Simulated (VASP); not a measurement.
# LiCd12 in VASP: single point with PBE

Aim: the single point of LiCd12 with PBE.

Everything below comes from runs of VASP 6.6.1. Logs are shortened: lines on timing, memory, paths and dates and some standing lists are left out, and cuts for length are marked.

## Step 1: The cell of the first run

The cell holds a slab with vacuum, 13 atoms: a = 5.960 Å, b = 5.960 Å, c = 18.620 Å, α = 90.00°, β = 90.00°, γ = 60.00°.

## Step 2: Single point, PBE

File INCAR:

```
PREC = Accurate ; ENCUT = 520
EDIFF = 1E-6 ; ISMEAR = 0
SIGMA = 0.05 ; LREAL = F
LASPH = T ; NELM = 80
ALGO = Normal ; ISIF = 2
LWAVE = F ; LCHARG = T
GGA = PE ; LELF = T
LVHAR = T ; NBANDS = 86
```

File KPOINTS:

```
regular mesh
0
Gamma
  3 3 1
```

File POSCAR:

```
LiCd12
1.0
    5.9600000000      0.0000000000      0.0000000000
    2.9800000000      5.1615110000      0.0000000000
    0.0000000000      0.0000000000     18.6202800000
Cd Li
12 1
Direct
    0.0000000000      0.0000000000      0.0537048852
    0.5000000000      0.0000000000      0.0537048852
    0.0000000484      0.4999999031      0.0537048852
    0.5000000484      0.4999999031      0.0537048852
   -0.1653416349      0.3296893100      0.2149667459
    0.3303948848      0.3292518412      0.2252713708
   -0.1659173974      0.8296136538      0.2184076716
    0.3296613903      0.8348295683      0.2231542168
    0.0093779309     -0.0222582108      0.4151482147
    0.5025653385     -0.0076367172      0.3820609572
   -0.0008713802      0.4827954450      0.4199211290
    0.5059883805      0.4985359907      0.3588835936
    0.5112176344      0.3343224494      0.4903935387
```

Potentials or basis: VASP PAW PBE potentials, release 64 (Cd, Li_sv).

Started as:

```console
> cat potpaw_PBE.64/Cd/POTCAR potpaw_PBE.64/Li_sv/POTCAR > POTCAR
> mpirun -np 1 vasp_std > vasp.out
```

OUTCAR:

```text
PREC = Accurate
   ENCUT = 520
   EDIFF = 1E-6
   ISMEAR = 0
   LREAL = F
   LASPH = T
   NELM = 80
   ISIF = 2
   GGA = PE

 ion  position               nearest neighbor table
   1  0.000  0.000  0.054-   3 2.98   4 2.98   2 2.98   2 2.98   4 2.98   3 2.98   5 3.45   7 3.52
                             8 3.58
   2  0.500  0.000  0.054-   4 2.98   3 2.98   1 2.98   1 2.98   3 2.98   4 2.98   7 3.52   8 3.60
                             6 3.62
   3  0.000  0.500  0.054-   1 2.98   2 2.98   4 2.98   4 2.98   2 2.98   1 2.98   5 3.47   7 3.51
                             6 3.62
   4  0.500  0.500  0.054-   2 2.98   1 2.98   3 2.98   3 2.98   1 2.98   2 2.98   5 3.46   8 3.60
                             6 3.65
   5  0.835  0.330  0.215-   8 2.95   6 2.96   7 2.98   7 2.98   6 3.01   8 3.01  12 3.17   1 3.45
                             4 3.46   3 3.47
   6  0.330  0.329  0.225-   8 2.95   5 2.96   7 2.97   7 2.99   8 3.01   5 3.01  12 3.06  10 3.40
                             2 3.62   3 3.62   4 3.65
   7  0.834  0.830  0.218-   8 2.97   6 2.97   5 2.98   5 2.98   8 2.99   6 2.99  10 3.49   3 3.51
                             2 3.52   1 3.52
   8  0.330  0.835  0.223-   6 2.95   5 2.95   7 2.97   7 2.99   6 3.01   5 3.01  12 3.07  10 3.42
                             1 3.58   4 3.60   2 3.60
   9  0.009  0.978  0.415-  11 2.98  11 2.98  13 3.00  10 3.04  10 3.05  12 3.09  12 3.23
  10  0.503  0.992  0.382-  13 2.89  12 2.96   9 3.04  11 3.05   9 3.05  12 3.06  11 3.08   6 3.40
                             8 3.42   7 3.49
  11  0.999  0.483  0.420-   9 2.98   9 2.98  13 3.02  10 3.05  10 3.08  12 3.11  12 3.27
  12  0.506  0.499  0.359-  13 2.63  10 2.96  10 3.06   6 3.06   8 3.07   9 3.09  11 3.11   5 3.17
                             9 3.23  11 3.27
  13  0.511  0.334  0.490-  12 2.63  10 2.89   9 3.00  11 3.02

  LATTYP: Found a hexagonal cell.
 ALAT       =     5.9599996479
 C/A-ratio  =     3.1242082383

  Lattice vectors:

 A1 = (  -2.9800000000,  -5.1615110000,   0.0000000000)
 A2 = (   5.9600000000,   0.0000000000,   0.0000000000)
 A3 = (   0.0000000000,   0.0000000000,  18.6202800000)

Analysis of symmetry for initial positions (statically):
=====================================================================
 Subroutine PRICEL returns:
 Original cell was already a primitive cell.

 Routine SETGRP: Setting up the symmetry group for a
 hexagonal supercell.

 Subroutine GETGRP returns: Found  1 space group operations
 (whereof  1 operations were pure point group operations)
 out of a pool of 24 trial point group operations.

The static configuration has the point symmetry C_1 .

Analysis of symmetry for dynamics (positions and initial velocities):
=====================================================================
 Subroutine PRICEL returns:
 Original cell was already a primitive cell.

 Routine SETGRP: Setting up the symmetry group for a
 hexagonal supercell.

 Subroutine GETGRP returns: Found  1 space group operations
 (whereof  1 operations were pure point group operations)
 out of a pool of 24 trial point group operations.

The dynamic configuration has the point symmetry C_1 .

 Subroutine INISYM returns: Found  1 space group operations
 (whereof  1 operations are pure point group operations),
 and found     1 'primitive' translations

----------------------------------------------------------------------------------------

                                     Primitive cell

  volume of cell :     572.8083

  direct lattice vectors                    reciprocal lattice vectors
     5.960000000  0.000000000  0.000000000     0.167785235 -0.096870858  0.000000000
     2.980000000  5.161511000  0.000000000     0.000000000  0.193741716  0.000000000
     0.000000000  0.000000000 18.620280000     0.000000000  0.000000000  0.053704885

  length of vectors
     5.960000000  5.959999648 18.620280000     0.193741705  0.193741716  0.053704885

  position of ions in fractional coordinates (direct lattice)
     0.000000000  0.000000000  0.053704885
     0.500000000  0.000000000  0.053704885
     0.000000048  0.499999903  0.053704885
     0.500000048  0.499999903  0.053704885
     0.834658365  0.329689310  0.214966746
     0.330394885  0.329251841  0.225271371
     0.834082603  0.829613654  0.218407672
     0.329661390  0.834829568  0.223154217
     0.009377931  0.977741789  0.415148215
     0.502565338  0.992363283  0.382060957
     0.999128620  0.482795445  0.419921129
     0.505988380  0.498535991  0.358883594
     0.511217634  0.334322449  0.490393539

  ion indices of the primitive-cell ions
   primitive index   ion index
                 1           1
                 2           2
                 3           3
                 4           4
                 5           5
                 6           6
                 7           7
                 8           8
                 9           9
                10          10
                11          11
                12          12
                13          13

----------------------------------------------------------------------------------------

 KPOINTS: regular mesh

Automatic generation of k-mesh.
 Grid dimensions read from file:
 generate k-points for:    3    3    1

 Generating k-lattice:

  Cartesian coordinates                     Fractional coordinates (reciprocal lattice)
     0.055928412 -0.032290286  0.000000000     0.333333333 -0.000000000  0.000000000
     0.000000000  0.064580572  0.000000000     0.000000000  0.333333333  0.000000000
     0.000000000  0.000000000  0.053704885     0.000000000  0.000000000  1.000000000

  Length of vectors
     0.064580568  0.064580572  0.053704885

  Shift w.r.t. Gamma in fractional coordinates (k-lattice)
     0.000000000  0.000000000  0.000000000

 Subroutine IBZKPT returns following result:
 ===========================================

 Found      5 irreducible k-points:

 Following reciprocal coordinates:
            Coordinates               Weight
  0.000000  0.000000  0.000000      1.000000
  0.333333  0.000000  0.000000      2.000000
  0.333333  0.333333  0.000000      2.000000
  0.000000  0.333333  0.000000      2.000000
 -0.333333  0.333333  0.000000      2.000000
   k-points           NKPTS =      5   k-points in BZ     NKDIM =      5   number of bands    NBANDS=     86
   number of dos      NEDOS =    301   number of ions     NIONS =     13
   total plane-waves  NPLWV = 322560
   dimension x,y,z NGX =    48 NGY =   48 NGZ =  140
   dimension x,y,z NGXF=    96 NGYF=   96 NGZF=  280
   ions per type =              12   1
   NGX,Y,Z   is equivalent  to a cutoff of  13.39, 13.39, 12.50 a.u.
   NGXF,Y,Z  is equivalent  to a cutoff of  26.78, 26.78, 25.00 a.u.
 SYSTEM =  unknown system
   PREC   = accura    normal or accurate (medium, high low for compatibility)
   ISTART =      0    job   : 0-new  1-cont  2-samecut
   ICHARG =      2    charge: 1-file 2-atom 10-const
   ISPIN  =      1    spin polarized calculation?
   LNONCOLLINEAR =      F non collinear calculations
   LSORBIT =      F    spin-orbit coupling
   LASPH  =      T    aspherical Exc in radial PAW
   ENCUT  =  520.0 eV  38.22 Ry    6.18 a.u.  11.08 11.08 34.62*2*pi/ulx,y,z
   NELM   =     80;   NELMIN=  2; NELMDL= -5     # of ELM steps
   EDIFF  = 0.1E-05   stopping-criterion for ELM
   LREAL  =      F    real-space projection
   EDIFFG = 0.1E-04   stopping-criterion for IOM
   NSW    =      0    number of steps for IOM
   IBRION =     -1    ionic relax: 0-MD 1-quasi-New 2-CG
   NFREE  =      0    steps in history (QN), initial steepest desc. (CG)
   ISIF   =      2    stress and relaxation
   ISYM   =      2    0-nonsym 1-usesym 2-fastsym
   POTIM  = 0.5000    time-step for ionic-motion
   TEBEG  =    0.0;   TEEND  =   0.0 temperature during run
   PSTRESS=    0.0 pullay stress
   NELECT =     147.0000    total number of electrons
   NUPDOWN=      -1.0000    fix difference up-down
   EMIN   =  10.00;   EMAX   =-10.00  energy-range for DOS
   EFERMI =   0.00;   METHOD = LEGACY
   ISMEAR =     0;   SIGMA  =   0.05  broadening in eV -4-tet -1-fermi 0-gaus
   EFERMI_NEDOS =   21; number of points for ismear=-14 and -15
   IALGO  =     38    algorithm
   IMIX   =      4    mixing-type and parameters
     AMIX     =   0.40;   BMIX     =  1.00
     AMIX_MAG =   1.60;   BMIX_MAG =  1.00
  volume/ion in A,a.u.               =      44.06       297.35
  Fermi-wavevector in a.u.,A,eV,Ry     =   1.040345  1.965968 14.725834  1.082318
  Thomas-Fermi vector in A             =   2.174917
   LORBIT       =      0    0 simple, 1 ext, 2 COOP (PROOUT), +10 PAW based schemes
   GGA     = PE    functional components
   LHFCALC =     F    Hartree Fock is set to
   AEXX    =    0.0000 exact exchange contribution
   IVDW    =     0    specifies the selected vdW correction
   LEPSILON=     F    determine dielectric tensor
   LRPA    =     F    only Hartree local field effects (RPA)
 non-spin polarized calculation
 Gauss-broadening in eV      SIGMA  =   0.05
  energy-cutoff  :      520.00
  volume of cell :      572.81
 maximum number of plane-waves:     15447
 NGX is ok and might be reduce to    48

 number of electron     147.0000004 magnetization

 Free energy of the ion-electron system (eV)
  ---------------------------------------------------
  ext. energy  EPLUGINS =         0.00000000
  ---------------------------------------------------
  free energy    TOTEN  =       -10.16375936 eV

  energy without entropy =      -10.15865496  energy(sigma->0) =      -10.16120716

 E-fermi :  -0.2203     XC(G=0):  -6.2390

 val. band max:       -0.4558429421   @ k =  -0.3333   0.3333   0.0000
 cond. band min:      -0.1961092760   @ k =  -0.3333   0.3333   0.0000
 fundamental gap:      0.2597336661
 Fermi energy:        -0.2202881983

 k-point     1 :       0.0000    0.0000    0.0000
  band No.  band energies     occupation
      1     -48.3502      2.00000
      2     -10.0114      2.00000
      3      -9.9796      2.00000
      4      -9.9630      2.00000
      5      -9.8447      2.00000
      6      -9.8385      2.00000
[... 77 lines left out ...]
     84       1.1710      0.00000
     85       1.4835      0.00000

 k-point     2 :       0.3333    0.0000    0.0000
  band No.  band energies     occupation
      1     -48.3502      2.00000
      2      -9.8643      2.00000
      3      -9.7323      2.00000
      4      -9.7016      2.00000
      5      -9.6903      2.00000
      6      -9.6757      2.00000
[... 77 lines left out ...]
     84       3.0288      0.00000
     85       3.0712      0.00000

 k-point     3 :       0.3333    0.3333    0.0000
  band No.  band energies     occupation
      1     -48.3502      2.00000
      2      -9.8440      2.00000
      3      -9.7114      2.00000
      4      -9.6952      2.00000
      5      -9.6742      2.00000
      6      -9.6482      2.00000
[... 77 lines left out ...]
     84       2.8195      0.00000
     85       3.0661      0.00000

 k-point     4 :       0.0000    0.3333    0.0000
  band No.  band energies     occupation
      1     -48.3502      2.00000
      2      -9.8412      2.00000
      3      -9.7123      2.00000
      4      -9.6953      2.00000
      5      -9.6757      2.00000
      6      -9.6463      2.00000
[... 77 lines left out ...]
     84       2.7709      0.00000
     85       3.0915      0.00000

 k-point     5 :      -0.3333    0.3333    0.0000
  band No.  band energies     occupation
      1     -48.3502      2.00000
      2      -9.6172      2.00000
      3      -9.5542      2.00000
      4      -9.5421      2.00000
      5      -9.5263      2.00000
      6      -9.5167      2.00000
[... 77 lines left out ...]
     84       2.9081      0.00000
     85       2.9200      0.00000
 [bands above 85 left out]

------------------------ aborting loop because EDIFF is reached ----------------------------------------

  FORCE on cell =-STRESS in cart. coord.  units (eV):
  Direction    XX          YY          ZZ          XY          YZ          ZX
  --------------------------------------------------------------------------------------
  -------------------------------------------------------------------------------------
  Total       -1.7373705     -1.5017501      0.1583512      0.1056986      0.1338720      0.0436953
  in kB       -4.8595238     -4.2004800      0.4429174      0.2956450      0.3744477      0.1222181
  external PRESSURE =      -2.8723621 kB  Pullay stress =       0.0000000 kB

 VOLUME and BASIS-vectors are now :
 -----------------------------------------------------------------------------
  energy-cutoff  :      520.00
  volume of cell :      572.81
      direct lattice vectors                 reciprocal lattice vectors
     5.960000000  0.000000000  0.000000000     0.167785235 -0.096870858  0.000000000
     2.980000000  5.161511000  0.000000000     0.000000000  0.193741716  0.000000000
     0.000000000  0.000000000 18.620280000     0.000000000  0.000000000  0.053704885

 POSITION                                       TOTAL-FORCE (eV/Angst)
 -----------------------------------------------------------------------------------
      0.00000      0.00000      1.00000         0.011514     -0.012760      0.021665
      2.98000      0.00000      1.00000        -0.014535      0.023494     -0.050471
      1.49000      2.58075      1.00000         0.028793     -0.020075      0.033615
      4.47000      2.58075      1.00000        -0.028912     -0.003434     -0.037879
      5.95704      1.70170      4.00274        -0.010858      0.004739     -0.008391
      2.95032      1.69944      4.19462         0.008762      0.004625     -0.002789
      7.44338      4.28206      4.06681        -0.001199      0.000279      0.002836
      4.45257      4.30898      4.15519        -0.001343     -0.011197      0.000627
      2.96956      5.04663      7.73018         0.004167     -0.013558      0.009204
      5.95253      5.12209      7.11408        -0.002121      0.004744      0.013663
      7.39354      2.49195      7.81905        -0.017672     -0.001055      0.009005
      4.50133      2.57320      6.68251         0.012338     -0.005320      0.001476
      4.04314      1.72561      9.13127         0.011066      0.029519      0.007440
 -----------------------------------------------------------------------------------
    total drift:                               -0.000799     -0.000700      0.000356

  FREE ENERGIE OF THE ION-ELECTRON SYSTEM (eV)
  ---------------------------------------------------
  free  energy   TOTEN  =       -10.1637593569 eV

  energy  without entropy=      -10.1586549628  energy(sigma->0) =      -10.16120716
```

Wall time 13 min (1 thread of Intel Xeon 8481C, shared host); peak memory 0.72 GiB.

What came out:

| Quantity | Value |
| --- | --- |
| Free energy | -10.1638 eV |
| Largest force | 0.058 eV/Å |
| Band gap on the k mesh | zero (an odd number of electrons rules out a gap without spin polarisation) |

Forces in eV/Å, atoms in the order of the input:
```
Cd   0.012 -0.013  0.022
Cd  -0.015  0.023 -0.050
Cd   0.029 -0.020  0.034
Cd  -0.029 -0.003 -0.038
Cd  -0.011  0.005 -0.008
Cd   0.009  0.005 -0.003
Cd  -0.001  0.000  0.003
Cd  -0.001 -0.011  0.001
Cd   0.004 -0.014  0.009
Cd  -0.002  0.005  0.014
Cd  -0.018 -0.001  0.009
Cd   0.012 -0.005  0.001
Li   0.011  0.030  0.007
```

Caveat: the k points lie up to 0.41 Å⁻¹ apart, too coarse for converged energies and pressures of a metal; the cutoff is under 1.25 times the usual one of these potentials, so pressure, stress and relaxed cells hold a basis-set (Pulay) error; there is no dipole correction, which matters where the two faces differ.

The gap in the log of VASP goes by the Fermi energy; the results here count the filled bands.